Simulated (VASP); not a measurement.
Write the native input for VASP 6.6.1 that does the following.

```yaml
Task: single point
Functional: r2SCAN0
Potentials_or_basis: VASP PAW PBE potentials, release 64 (La)
Cutoff: 520 eV
k_mesh: 5 × 5 × 2
Occupations: fermi-dirac, width 0.1 eV
Spin: no spin polarisation
Dipole_correction: no
Grid_for_exact_exchange_PRECFOCK: Normal
Further_INCAR_settings: ALGO = Normal; EDIFF = 1e-06; NBANDS = 30
Share_of_exact_exchange: 0.25
```

La:

```
La
1.0
     3.78717    0.00000    0.00000
    -1.89358    3.27978    0.00000
     0.00000    0.00000   12.06209
La
4
Direct
  0.00000 0.00000 0.00000
  0.00000 0.00000 0.50000
  0.33333 0.66667 0.75000
  0.66667 0.33333 0.25000
```

The input as run:

POSCAR

```
La
1.0
    3.7871654501      0.0000000000      0.0000000000
   -1.8935827250      3.2797814882      0.0000000000
    0.0000000000      0.0000000000     12.0620933628
La
4
Direct
    0.0000000000      0.0000000000      0.0000000000
    0.0000000000      0.0000000000      0.5000000000
    0.3333333333      0.6666666667      0.7500000000
    0.6666666667      0.3333333333      0.2500000000
```

INCAR.step1

```
ALGO     = Normal         # electronic algorithm
EDIFF    = 1E-5           # SCF threshold, eV
ENCUT    = 520            # plane-wave cutoff, eV
GGA      = PE             # functional
ISIF     = 2              # what is computed and relaxed
ISMEAR   = -1             # smearing method
KPAR     = 2            
LASPH    = T              # aspherical terms in the spheres
LCHARG   = F              # write CHGCAR
LREAL    = F              # projectors in reciprocal space
LWAVE    = T              # write WAVECAR
NBANDS   = 30             # bands
NELM     = 60             # most SCF steps
PREC     = Accurate       # precision mode
SIGMA    = 0.1            # smearing width, eV
```

INCAR.step2

```
AEXX     = 0.25           # exact-exchange fraction
ALGO     = Normal         # electronic algorithm
EDIFF    = 1E-6           # SCF threshold, eV
ENCUT    = 520            # plane-wave cutoff, eV
ISIF     = 2              # what is computed and relaxed
ISMEAR   = -1             # smearing method
ISTART   = 1            
KPAR     = 2            
LASPH    = T              # aspherical terms in the spheres
LCHARG   = F              # write CHGCAR
LHFCALC  = T              # exact exchange
LMIXTAU  = T            
LREAL    = F              # projectors in reciprocal space
LWAVE    = F              # write WAVECAR
METAGGA  = R2SCAN         # meta-GGA
NBANDS   = 30             # bands
NELM     = 60             # most SCF steps
PREC     = Accurate       # precision mode
PRECFOCK = Normal       
SIGMA    = 0.1            # smearing width, eV
```

KPOINTS

```
k-points
0
Gamma
  5 5 2
```

Potentials or basis: VASP PAW PBE potentials, release 64 (La).

Command:

```bash
$ cat potpaw_PBE.64/La/POTCAR > POTCAR
$ cp INCAR.step1 INCAR
$ mpirun -np 2 vasp_std > vasp.out
$ cp INCAR.step2 INCAR
$ mpirun -np 2 vasp_std > vasp.out
```

It gave:

```yaml
Pressure: 1.5 GPa
Band_gap_on_the_k_mesh: zero (bands 22 and 23 overlap by 2.16 eV)
```

Caveat: the k points lie up to 0.38 Å⁻¹ apart, too coarse for converged energies and pressures of a metal; the PAW data sets were made with another functional, which shifts forces and pressure a little; spin-orbit coupling is left out, which moves the levels of the heavy elements.

It took 94 min on 2 MPI ranks on Intel(R) Xeon(R) Platinum 8259CL CPU @ 2.50GHz (Skylake/Cascade Lake), with other jobs on the host, peak memory 0.36 GiB a rank.
